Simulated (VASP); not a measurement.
**Mg2Si3N: relaxation of cell and atoms with PBE**

The system is Mg2Si3N.

```
CELL_PARAMETERS angstrom
5.81576 0.00000 0.00000
-2.90788 5.03659 0.00000
0.00000 0.00000 3.02504
ATOMIC_POSITIONS crystal
Mg 0.33333 0.66667 0.50000
Mg 0.66667 0.33333 0.50000
Si 0.50000 0.50000 0.00000
Si 0.50000 0.00000 0.00000
Si 0.00000 0.50000 0.00000
N 0.00000 0.00000 0.50000
```

The cell was generated, and may not be a known phase.

```
Program                : VASP 6.6.1
Task                   : relaxation of cell and atoms
Functional             : PBE
Potentials or basis    : VASP PAW PBE potentials, release 64 (Mg, Si, N)
Cutoff                 : 600 eV
k mesh                 : 3 × 3 × 5
Occupations            : gaussian, width 0.2 eV
Spin                   : no spin polarisation
Dipole correction      : no
Further INCAR settings : ALGO = Normal; EDIFF = 1e-07; IBRION = 2; EDIFFG = -0.08; NSW = 36; ISIF = 3
```

```json
{
  "Relaxed volume": "16.50 Å³/atom",
  "Relaxed cell": "a = 4.700 Å, b = 4.700 Å, c = 5.175 Å, α = 90.00°, β = 90.00°, γ = 120.00°",
  "Space group after relaxing (to 0.1 Å)": "P6/mmm (No. 191)",
  "Energy gained by relaxing": "1375.5 meV/atom",
  "Ionic steps": "14",
  "Pressure after relaxing": "0.1 GPa",
  "Band gap on the k mesh": "zero (an odd number of electrons rules out a gap without spin polarisation)"
}
```

Stress tensor (GPa, compression positive):
```
 0.12  0.00  0.00
 0.00  0.12  0.00
 0.00  0.00 -0.08
```

Step by step:
| step | energy change (eV) | largest force (eV/Å) | pressure (GPa) | volume (Å³) |
| --- | --- | --- | --- | --- |
| 1 | 0.0000 | 0.0000 | 37.51 | 88.61 |
| 2 | -4.3747 | 0.0000 | -3.38 | 140.21 |
| 3 | -4.4037 | 0.0000 | -1.70 | 134.21 |
| 4 | -4.4031 | 0.0000 | -2.18 | 135.82 |
| 5 | -5.1713 | 0.0000 | -3.75 | 133.51 |
| 6 | -6.6466 | 0.0000 | -6.89 | 126.74 |
| 7 | -8.1293 | 0.0000 | -4.93 | 106.47 |
| 8 | -8.1908 | 0.0000 | -2.65 | 102.71 |
| 9 | -8.1689 | 0.0000 | -4.21 | 105.08 |
| 10 | -7.9840 | 0.0000 | 9.67 | 89.83 |
| 11 | -8.2498 | 0.0000 | -0.23 | 99.34 |
| 12 | -8.2498 | 0.0000 | -0.11 | 99.19 |
| 13 | -8.2498 | 0.0000 | -0.02 | 99.07 |
| 14 | -8.2530 | 0.0000 | 0.05 | 98.98 |

Final structure:
```
Mg Si N
1.0
     4.69978    0.00000    0.00000
    -2.34989    4.07012    0.00000
     0.00000    0.00000    5.17461
Mg Si N
2 3 1
Cartesian
  0.0000 2.7134 2.5873
  2.3499 1.3567 2.5873
  1.1749 2.0351 0.0000
  2.3499 0.0000 0.0000
  -1.1749 2.0351 0.0000
  0.0000 0.0000 2.5873
```

Levels at points of the mesh, in eV from the Fermi level:
| k point | band 7 | band 8 | band 9 | band 10 | band 11 | band 12 | band 13 | band 14 |
| --- | --- | --- | --- | --- | --- | --- | --- | --- |
| (0.00, 0.00, 0.00) | -3.13 | -3.13 | -1.78 | -0.91 | -0.91 | 0.34 | 1.80 | 1.80 |

Run time: 4.9 min on 1 thread of Intel Xeon 8481C, on a shared host, peak memory 0.24 GiB.

Caveat: the k points lie up to 0.51 Å⁻¹ apart in the final cell, too coarse for converged energies and pressures of a metal; a cell axis changed by over 15 % at a fixed basis, so the end point is rough; an odd number of electrons without spin polarisation forces a metal; a magnetic or distorted state may lie lower.
